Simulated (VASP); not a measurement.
Here is a VASP 6.6.1 calculation.

Contents of INCAR:

```
ALGO     = Normal         # electronic algorithm
EDIFF    = 1E-8           # SCF threshold, eV
ENCUT    = 400            # plane-wave cutoff, eV
GGA      = PE             # functional
GGA_COMPAT= False        
ISIF     = 2              # what is computed and relaxed
ISMEAR   = -1             # smearing method
LASPH    = True           # aspherical terms in the spheres
LCHARG   = False          # write CHGCAR
LEFG     = True         
LREAL    = False          # projectors in reciprocal space
LWAVE    = False          # write WAVECAR
NBANDS   = 15             # bands
NELM     = 120            # most SCF steps
PREC     = Accurate       # precision mode
SIGMA    = 0.03           # smearing width, eV
```

KPOINTS

```
k-points
0
Gamma
  7 7 7
```

POSCAR

```
KCl
1.0
    0.0000000000      3.1561000000      3.1561000000
    3.1561000000      0.0000000000      3.1561000000
    3.1561000000      3.1561000000      0.0000000000
K Cl
1 1
Direct
    0.0000000000      0.0000000000      0.0000000000
    0.4809891955      0.5190108045      0.5190108045
```

Potentials or basis: VASP PAW PBE potentials, release 64 (K_sv, Cl).

Run with:

```console
$ cat potpaw_PBE.64/K_sv/POTCAR potpaw_PBE.64/Cl/POTCAR > POTCAR
$ mpirun -np 1 vasp_std > vasp.out
```

Question: Predict the pressure.

Answer: 0.7 GPa.

Question: Estimate the band gap on the k mesh.

Answer: 5.16 eV.

Question: What does it give for the largest force?

Answer: 0.163 eV/Å.

Forces on the atoms (eV/Å):
```
K    0.163  0.000  0.000
Cl  -0.163  0.000  0.000
```

Caveat: the cell differs from its parent crystal (atom 2 (Cl) moved by [0.12, 0.0, 0.0] A); without QUAD_EFG the Cq values of the log hold for a quadrupole moment of 1 mb, not for the nuclei. A k mesh can miss the band edges.

Cost: the VASP run behind this (2 atoms in its input) took 28 s of wall time on one MPI rank of Intel Xeon Platinum 8259CL (Skylake/Cascade Lake). The host was shared with other jobs, which can slow a run.
